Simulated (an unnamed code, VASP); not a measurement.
# CdInS2: VASP beside the unnamed code

The input INCAR:

```
PREC     = Accurate       # precision mode
ENCUT    = 520            # plane-wave cutoff, eV
EDIFF    = 1E-6           # SCF threshold, eV
ISMEAR   = 0              # smearing method
SIGMA    = 0.15           # smearing width, eV
LREAL    = False          # projectors in reciprocal space
LASPH    = True           # aspherical terms in the spheres
NELM     = 80             # most SCF steps
ALGO     = Normal         # electronic algorithm
ISIF     = 2              # what is computed and relaxed
LWAVE    = False          # write WAVECAR
LCHARG   = True           # write CHGCAR
GGA      = PE             # functional
LELF     = True           # ELF
LVHAR    = True         
NBANDS   = 26             # bands
```

The input KPOINTS:

```
regular mesh
0
Gamma
  12 12 6
```

The input POSCAR:

```
CdInS2
1.0
    4.0092437330      0.0000000000      0.0000000000
   -2.0046218665      3.4721069228      0.0000000000
    0.0000000000      0.0000000000      6.3490383756
Cd In S
1 1 2
Direct
    0.0000000000      0.0000000000      0.0000000000
    0.0000000000      0.0000000000      0.5000000000
    0.6666666667      0.3333333333      0.7211797945
    0.3333333333      0.6666666667      0.2788202055
```

Input for the unnamed code:

```yaml
crystal:
  lattice:
    - [4.009243733, 0.0, 0.0]
    - [-2.0046218665, 3.4721069228, 0.0]
    - [0.0, 0.0, 6.3490383756]
  atoms:
    - { symbol: Cd, position: [0.0, 0.0, 0.0] }
    - { symbol: In, position: [0.0, 0.0, 0.5] }
    - { symbol: S, position: [0.6666666667, 0.3333333333, 0.7211797945] }
    - { symbol: S, position: [0.3333333333, 0.6666666667, 0.2788202055] }
basis:
  ecutwfc: 420
kpoints:
  mp_grid: { grid: [12, 12, 6] }
hamiltonian:
  xc: pbe
scf:
  occupations: { method: gaussian, width: 0.15 }
output:
  forces: true
  stress: true
  eigenvalues: true
```

Alike in both runs: task single point; functional PBE; k mesh 12 × 12 × 6; occupations gaussian, width 0.15 eV; no spin polarisation.

|  | VASP | unnamed code |
| --- | --- | --- |
| version | VASP 6.6.1 | unnamed code |
| potentials or method | VASP PAW PBE potentials, release 64 (Cd, In_d, S) | scalar-relativistic, plane waves, PAW |
| plane-wave cutoff (eV) | 520 | 420 |
| valence electrons in the cell | 37 | 45 |

The unnamed code gave:

```
gap on the k mesh at the Fermi level (eV)                     : none
pressure (GPa)                                                : 2.1
traceless stress, the component that is largest in VASP (GPa) : 5.70
rms of the force components (eV/Å)                            : 0.385
```

Which values does VASP return?

gap on the k mesh at the Fermi level (eV): none; pressure (GPa): 2.2; traceless stress, the component that is largest in VASP (GPa): 5.73; rms of the force components (eV/Å): 0.377.

Atom by atom the forces differ by 0.008 eV/Å (rms over components). A gap of «none» marks a metal or a gap that the smearing closes. VASP's potentials hold 37 valence electrons a cell and the unnamed code's 45, so a difference there can come from the potentials and not from the codes.

Cost of the runs:

|  | VASP | unnamed code |
| --- | --- | --- |
| wall time | not given | 5.8 s |
| run on | 1 core | 2 threads |
| processor | Intel Xeon 6975P-C (Granite Rapids) | Intel Xeon at 2.7 GHz |
| launch command | `mpirun -np 1 vasp_std > vasp.out` | `dft run input.yaml --threads 2 --pin off --max-ram 4096MiB --backend cpu --events-out ev --progress --plain --runs-dir out` |

Each time is that of a single run on a shared host, so it is rough. A time includes anything else that the run computed. The unnamed code was a development build. These times show the scale of the cost.
